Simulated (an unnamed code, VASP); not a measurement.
## One calculation of Ti3Al, two programs

```
Ti Al
1.0
     5.61594    0.00000    0.00000
    -2.80797    4.86355    0.00000
     0.00000    0.00000    4.56576
Ti Al
6 2
Cartesian
  2.8080 3.2128 1.1414
  -1.3783 4.0382 3.4243
  1.4296 0.8254 1.1414
  0.0000 1.6508 3.4243
  4.1863 0.8254 1.1414
  1.3783 4.0382 3.4243
  0.0000 3.2424 1.1414
  2.8080 1.6212 3.4243
```

Alike in both runs: functional LDA; k mesh 6 × 6 × 6; occupations gaussian, width 0.1 eV; no spin polarisation.

The unnamed code relaxed the structure, and its values are those at the end. VASP's run is a single point on that final structure, the one shown.

```csv
,VASP,unnamed code
version,VASP 6.6.1,unnamed code
potentials or method,"VASP PAW LDA potentials, release 64 (Ti_sv, Al), cutoff 520 eV","scalar-relativistic, plane waves, PAW"
valence electrons in the cell,78,78
```

```csv
,VASP,unnamed code,unnamed code less VASP
gap on the k mesh at the Fermi level (eV),none,none,-
pressure (GPa),0.1,0.0,-0.11
rms of the force components (eV/Å),0.003,0.001,-0.0021
```

LDA's correlation is that of Perdew and Zunger in VASP and of Perdew and Wang (1992) in the unnamed code. A gap of «none» marks a metal or a gap that the smearing closes.

Run times:

|  | unnamed code | VASP |
| --- | --- | --- |
| wall time | 13 s | not given |
| run on | 4 threads | 1 core |
| processor | Intel Xeon 6975P-C (Granite Rapids) | AMD EPYC 7R13 (Zen 3) |
| launch command | `dft run input.yaml --threads 4 --pin off --max-ram 10240MiB --backend cpu --events-out ev --progress --plain --runs-dir out` | `mpirun -np 1 vasp_std > vasp.out` |

Each time is that of a single run on a host shared with other jobs, which can slow it. The unnamed code's time covers its whole relaxation, of 6 steps. The unnamed code was a development build. These times show the scale of the cost.
